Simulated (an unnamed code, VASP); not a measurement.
# Two plane-wave programs on Hg

```
Hg
1.0
     3.39633    0.00000    0.00000
    -1.69816    2.94131    0.00000
     0.00000    0.00000    5.35574
Hg
2
Cartesian
  1.6982 0.9804 4.0168
  0.0000 1.9609 1.3389
```

Alike in both runs: task single point; functional PBE; dispersion D3(BJ); k mesh 18 × 18 × 10; occupations gaussian, width 0.15 eV; no spin polarisation.

```csv
,VASP,unnamed code
version,VASP 6.6.1,unnamed code
potentials or method,"VASP PAW PBE potentials, release 64 (Hg)","scalar-relativistic, plane waves, PAW"
plane-wave cutoff (eV),520,420
valence electrons in the cell,24,40
```

The unnamed code gave:

| Property | Result |
| --- | --- |
| gap on the k mesh at the Fermi level (eV) | none |
| pressure (GPa) | -0.6 |

Problem. What did VASP give for the same quantities?

Solution. gap on the k mesh at the Fermi level (eV): none; pressure (GPa): -0.4.

A gap of «none» marks a metal or a gap that the smearing closes. VASP's potentials hold 24 valence electrons a cell and the unnamed code's 40, so a difference there can come from the potentials and not from the codes.

Spin-orbit coupling is off throughout.

How long it took:

|  | VASP | unnamed code |
| --- | --- | --- |
| wall time | not given | 9.4 s |
| run on | 1 core | 1 thread |
| processor | Intel Xeon 6975P-C (Granite Rapids) | Arm Neoverse V1 |
| launch command | `mpirun -np 1 vasp_std > vasp.out` | `dft run input.yaml --threads 1 --pin off --max-ram 2048MiB --backend cpu --events-out ev --progress --plain --runs-dir out` |

Each time is that of a single run on a shared host, so it is rough. A run may also have computed things that aren't shown. The unnamed code was a development build.
